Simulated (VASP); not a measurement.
# GaP (F-43m) in VASP: single point with LDA

Aim: the single point of GaP with LDA.

Program: VASP 6.6.1. These are calculated values, not measurements. Logs are shortened: lines on timing, memory, paths and dates and some standing lists are left out, and cuts for length are marked.

## Step 1: The cell of the first run

Symmetry: F-43m, No. 216, cubic system. The conventional cell has a = 5.391 Å, b = 5.391 Å, c = 5.391 Å, α = 90.00°, β = 90.00°, γ = 90.00°. Ga (site symmetry -43m) has 4 P at 2.33 Å within 3.1 Å. P (site symmetry -43m) has 4 Ga at 2.33 Å within 3.1 Å.

## Step 2: Single point, LDA

INCAR reads:

```
  ALGO = Normal
  EDIFF = 1E-6
  ENCUT = 520
  GGA = CA
  ISIF = 2
  ISMEAR = 0
  LASPH = True
  LCHARG = False
  LREAL = False
  LWAVE = False
  NBANDS = 16
  NELM = 80
  PREC = Accurate
  SIGMA = 0.02
```

KPOINTS reads:

```
k-points
0
Gamma
  8 8 8
```

POSCAR reads:

```
GaP
1.0
    0.0000000000      2.6956551233      2.6956551233
    2.6956551233      0.0000000000      2.6956551233
    2.6956551233      2.6956551233      0.0000000000
Ga P
1 1
Direct
    0.0000000000      0.0000000000      0.0000000000
    0.7500000000      0.7500000000      0.7500000000
```

Potentials or basis: VASP PAW LDA potentials, release 64 (Ga_d, P).

Launch:

```console
$ cat potpaw_LDA.64/Ga_d/POTCAR potpaw_LDA.64/P/POTCAR > POTCAR
$ mpirun -np 1 vasp_std > vasp.out
```

OUTCAR:

```text
EDIFF = 1E-6
   ENCUT = 520
   GGA = CA
   ISIF = 2
   ISMEAR = 0
   LASPH = True
   LREAL = False
   NELM = 80
   PREC = Accurate

 ion  position               nearest neighbor table
   1  0.000  0.000  0.000-   2 2.33   2 2.33   2 2.33   2 2.33
   2  0.750  0.750  0.750-   1 2.33   1 2.33   1 2.33   1 2.33

  LATTYP: Found a face centered cubic cell.
 ALAT       =     5.3913102466

  Lattice vectors:

 A1 = (   0.0000000000,   2.6956551233,   2.6956551233)
 A2 = (   2.6956551233,   0.0000000000,   2.6956551233)
 A3 = (   2.6956551233,   2.6956551233,   0.0000000000)

Analysis of symmetry for initial positions (statically):
=====================================================================
 Subroutine PRICEL returns:
 Original cell was already a primitive cell.

 Routine SETGRP: Setting up the symmetry group for a
 face centered cubic supercell.

 Subroutine GETGRP returns: Found 24 space group operations
 (whereof 24 operations were pure point group operations)
 out of a pool of 48 trial point group operations.

The static configuration has the point symmetry T_d .

Analysis of symmetry for dynamics (positions and initial velocities):
=====================================================================
 Subroutine PRICEL returns:
 Original cell was already a primitive cell.

 Routine SETGRP: Setting up the symmetry group for a
 face centered cubic supercell.

 Subroutine GETGRP returns: Found 24 space group operations
 (whereof 24 operations were pure point group operations)
 out of a pool of 48 trial point group operations.

The dynamic configuration has the point symmetry T_d .

 Subroutine INISYM returns: Found 24 space group operations
 (whereof 24 operations are pure point group operations),
 and found     1 'primitive' translations

----------------------------------------------------------------------------------------

                                     Primitive cell

  volume of cell :      39.1763

  direct lattice vectors                    reciprocal lattice vectors
     0.000000000  2.695655123  2.695655123    -0.185483668  0.185483668  0.185483668
     2.695655123  0.000000000  2.695655123     0.185483668 -0.185483668  0.185483668
     2.695655123  2.695655123  0.000000000     0.185483668  0.185483668 -0.185483668

  length of vectors
[... 74 lines left out ...]
   ISTART =      0    job   : 0-new  1-cont  2-samecut
   ICHARG =      2    charge: 1-file 2-atom 10-const
   ISPIN  =      1    spin polarized calculation?
   LNONCOLLINEAR =      F non collinear calculations
   LSORBIT =      F    spin-orbit coupling
   LASPH  =      T    aspherical Exc in radial PAW
   ENCUT  =  520.0 eV  38.22 Ry    6.18 a.u.   7.09  7.09  7.09*2*pi/ulx,y,z
   NELM   =     80;   NELMIN=  2; NELMDL= -5     # of ELM steps
   EDIFF  = 0.1E-05   stopping-criterion for ELM
   LREAL  =      F    real-space projection
   EDIFFG = 0.1E-04   stopping-criterion for IOM
   NSW    =      0    number of steps for IOM
   IBRION =     -1    ionic relax: 0-MD 1-quasi-New 2-CG
   NFREE  =      0    steps in history (QN), initial steepest desc. (CG)
   ISIF   =      2    stress and relaxation
   ISYM   =      2    0-nonsym 1-usesym 2-fastsym
   POTIM  = 0.5000    time-step for ionic-motion
   TEBEG  =    0.0;   TEEND  =   0.0 temperature during run
   PSTRESS=    0.0 pullay stress
   NELECT =      18.0000    total number of electrons
   NUPDOWN=      -1.0000    fix difference up-down
   EMIN   =  10.00;   EMAX   =-10.00  energy-range for DOS
   EFERMI =   0.00;   METHOD = LEGACY
   ISMEAR =     0;   SIGMA  =   0.02  broadening in eV -4-tet -1-fermi 0-gaus
   EFERMI_NEDOS =   21; number of points for ismear=-14 and -15
   IALGO  =     38    algorithm
   IMIX   =      4    mixing-type and parameters
     AMIX     =   0.40;   BMIX     =  1.00
     AMIX_MAG =   1.60;   BMIX_MAG =  1.00
  volume/ion in A,a.u.               =      19.59       132.19
  Fermi-wavevector in a.u.,A,eV,Ry     =   1.263256  2.387208 21.712388  1.595815
  Thomas-Fermi vector in A             =   2.396622
   LORBIT       =      0    0 simple, 1 ext, 2 COOP (PROOUT), +10 PAW based schemes
   GGA     = CA    functional components
   LHFCALC =     F    Hartree Fock is set to
   AEXX    =    0.0000 exact exchange contribution
   IVDW    =     0    specifies the selected vdW correction
   LEPSILON=     F    determine dielectric tensor
   LRPA    =     F    only Hartree local field effects (RPA)
 non-spin polarized calculation
 Gauss-broadening in eV      SIGMA  =   0.02
  energy-cutoff  :      520.00
  volume of cell :       39.18
 maximum number of plane-waves:      1067
   NGX = 15   NGY = 15   NGZ = 15

 number of electron      17.9999998 magnetization

 Free energy of the ion-electron system (eV)
  ---------------------------------------------------
  ext. energy  EPLUGINS =         0.00000000
  ---------------------------------------------------
  free energy    TOTEN  =       -10.45076691 eV

  energy without entropy =      -10.45076691  energy(sigma->0) =      -10.45076691

 E-fermi :   4.9430     XC(G=0): -10.3108

 val. band max:        4.8484116710   @ k =   0.0000   0.0000   0.0000
 cond. band min:       6.2781202776   @ k =   0.5000   0.5000   0.0000
 fundamental gap:      1.4297086065
 Fermi energy:         4.9430412256

 k-point     1 :       0.0000    0.0000    0.0000
  band No.  band energies     occupation
      1      -9.9173      2.00000
      2      -9.9173      2.00000
      3      -9.9173      2.00000
      4      -9.8090      2.00000
      5      -9.8090      2.00000
      6      -7.9121      2.00000
[... 433 lines left out ...]
      3      -9.8703      2.00000
      4      -9.8150      2.00000
      5      -9.8010      2.00000
      6      -5.2877      2.00000
[... 8 lines left out ...]
     15      16.8443      0.00000
     16      17.4332      0.00000

 [... further k-points ...]
[... 5 lines left out ...]
  --------------------------------------------------------------------------------------
  -------------------------------------------------------------------------------------
  Total        0.0186343      0.0186343      0.0186343     -0.0000000      0.0000000      0.0000000
  in kB        0.7620806      0.7620806      0.7620806     -0.0000000      0.0000000      0.0000000
  external PRESSURE =       0.7620806 kB  Pullay stress =       0.0000000 kB

 VOLUME and BASIS-vectors are now :
 -----------------------------------------------------------------------------
  energy-cutoff  :      520.00
  volume of cell :       39.18
      direct lattice vectors                 reciprocal lattice vectors
     0.000000000  2.695655123  2.695655123    -0.185483668  0.185483668  0.185483668
     2.695655123  0.000000000  2.695655123     0.185483668 -0.185483668  0.185483668
     2.695655123  2.695655123  0.000000000     0.185483668  0.185483668 -0.185483668

 POSITION                                       TOTAL-FORCE (eV/Angst)
 -----------------------------------------------------------------------------------
      0.00000      0.00000      0.00000        -0.000000     -0.000000     -0.000000
      4.04348      4.04348      4.04348         0.000000      0.000000      0.000000
 -----------------------------------------------------------------------------------
    total drift:                               -0.000000     -0.000000     -0.000000

  FREE ENERGIE OF THE ION-ELECTRON SYSTEM (eV)
  ---------------------------------------------------
  free  energy   TOTEN  =       -10.4507669067 eV

  energy  without entropy=      -10.4507669067  energy(sigma->0) =      -10.45076691
```

OSZICAR:

```text
N       E                     dE             d eps       ncg     rms          rms(c)
DAV:   1     0.820497266275E+02    0.82050E+02   -0.91074E+03   960   0.163E+03
DAV:   2    -0.426276678456E+01   -0.86312E+02   -0.82220E+02  1040   0.321E+02
DAV:   3    -0.106776229172E+02   -0.64149E+01   -0.63931E+01  1168   0.673E+01
DAV:   4    -0.107830194769E+02   -0.10540E+00   -0.10537E+00  1128   0.924E+00
DAV:   5    -0.107851577663E+02   -0.21383E-02   -0.21382E-02  1192   0.119E+00    0.449E+00
DAV:   6    -0.105062493198E+02    0.27891E+00   -0.36638E-01  1416   0.106E+01    0.289E+00
DAV:   7    -0.104555045711E+02    0.50745E-01   -0.89712E-02  1272   0.212E+00    0.108E+00
DAV:   8    -0.104508045363E+02    0.47000E-02   -0.11803E-02  1112   0.120E+00    0.210E-01
DAV:   9    -0.104507622218E+02    0.42315E-04   -0.10134E-03  1328   0.411E-01    0.618E-02
DAV:  10    -0.104507609868E+02    0.12349E-05   -0.58381E-05  1424   0.903E-02    0.264E-02
DAV:  11    -0.104507671931E+02   -0.62062E-05   -0.99252E-06  1176   0.466E-02    0.857E-03
DAV:  12    -0.104507669067E+02    0.28637E-06   -0.53208E-07   808   0.867E-03
   1 F= -.10450767E+02 E0= -.10450767E+02  d E =-.125244E-13
```

stdout:

```text
POSCAR found type information on POSCAR GaP
 POSCAR found :  2 types and       2 ions
 scaLAPACK will be used
 LDA part: xc-table for (Slater(with rela. corr.)+CA(PZ))
 , standard interpolation
 POSCAR, INCAR and KPOINTS ok, starting setup
 FFT: planning ... GRIDC
 FFT: planning ... GRID_SOFT
 FFT: planning ... GRID
 WAVECAR not read
 entering main loop
```

It took 30 s on 1 thread of Intel Xeon 8259CL, shared host; peak memory 0.15 GiB.

Results:

```
Free energy            : -10.4508 eV
Pressure               : 0.1 GPa
Band gap on the k mesh : 1.43 eV, indirect (least direct gap 1.91 eV)
```

A k mesh can miss the band edges. A hybrid or GW would open this gap; LDA tends to underestimate it.
